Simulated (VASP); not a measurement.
# K: single point with r2SCAN

The system is K.

```
K
1.0
     4.41442    0.00000    0.00000
    -0.00151    4.41905    0.00000
    -2.14573   -2.18730    8.01012
K
2
Cartesian
  0.0165 1.1022 6.0127
  2.2507 1.1296 1.9974
```

```yaml
Program: VASP 6.6.1
Task: single point
Functional: r2SCAN
Potentials_or_basis: VASP PAW PBE potentials, release 64 (K_sv)
Cutoff: 520 eV
k_mesh: 2 × 2 × 1
Occupations: gaussian, width 0.1 eV
Spin: no spin polarisation
```

The pressure is 0.4 GPa. The largest force is 0.008 eV/Å. The band gap on the k mesh is zero (band 9 reaches 1.17 eV, above the bottom of band 10 at 0.05 eV).

Forces on the atoms (eV/Å):
```
K   -0.005  0.005 -0.004
K    0.005 -0.005  0.004
```

Stress tensor (GPa, compression positive):
```
 1.25 -0.01  0.76
-0.01  1.22  0.73
 0.76  0.73 -1.34
```

Levels at points of the mesh, in eV from the Fermi level:
```csv
k point,band 6,band 7,band 8,band 9,band 10,band 11,band 12,band 13
"(0.00, 0.00, 0.00)",-16.65,-16.65,-16.63,-2.38,0.17,0.19,3.19,3.23
"(0.50, 0.00, 0.00)",-16.65,-16.65,-16.64,-0.20,0.00,0.99,1.09,2.52
"(0.00, 0.50, 0.00)",-16.65,-16.65,-16.64,-0.20,0.00,0.96,1.08,2.53
"(0.50, 0.50, 0.00)",-16.71,-16.67,-16.65,1.11,1.35,1.90,2.05,2.46
```

Wall time 87 s on 1 thread of Intel(R) Xeon(R) Platinum 8488C (Sapphire Rapids), on a shared host, peak memory 0.29 GiB.

Caveat: the k points lie up to 0.78 Å⁻¹ apart; the PAW data sets were made with another functional, which shifts forces and pressure a little.
